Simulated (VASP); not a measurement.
Here is a VASP 6.6.1 calculation.

File INCAR:

```
SYSTEM = Si5C
PREC = Accurate ; ENCUT = 520
EDIFF = 1E-6 ; ISMEAR = 0
SIGMA = 0.1 ; LREAL = .False.
LASPH = .True. ; NELM = 80
ALGO = Normal ; ISIF = 2
LWAVE = .False. ; LCHARG = .False.
GGA = PE ; NBANDS = 21
```

Contents of KPOINTS:

```
regular mesh
0
Gamma
  6 6 4
  0 0 0
```

Contents of POSCAR:

```
Si5C
1.0
    4.5279140894      0.0000000000      0.0000000000
   -2.2639570447      3.9212886276      0.0000000000
    0.0000000000      0.0000000000      4.3342855996
Si C
5 1
Direct
    0.6768437647      0.0000000000      0.0000000000
    0.3231562353      0.3231562353      0.0000000000
    0.0000000000      0.6768437647      0.0000000000
    0.6666666667      0.3333333333      0.5000000000
    0.3333333333      0.6666666667      0.5000000000
    0.0000000000      0.0000000000      0.5000000000
```

Potentials or basis: VASP PAW PBE potentials, release 64 (Si, C).

Command:

```sh
$ cat potpaw_PBE.64/Si/POTCAR potpaw_PBE.64/C/POTCAR > POTCAR
$ mpirun -np 1 vasp_std > vasp.out
```

Problem. What does it give for the band gap on the k mesh?

Solution. Zero (bands 12 and 13 overlap by 4.83 eV).

Problem. What does it give for the pressure?

Solution. -0.1 GPa.

Forces in eV/Å, atoms in the order of the input:
```
Si  -0.002  0.000  0.000
Si   0.001  0.002  0.000
Si   0.001 -0.002  0.000
Si   0.000  0.000  0.000
Si   0.000  0.000  0.000
C    0.000  0.000  0.000
```

Caveat: the k points lie up to 0.36 Å⁻¹ apart, too coarse for converged energies and pressures of a metal.

Cost: the PBE single point behind this (6 atoms in its input) took 12 s (wall time) on one MPI rank of Intel Xeon 6975P-C (Granite Rapids). The host was shared with other jobs, which can slow a run.
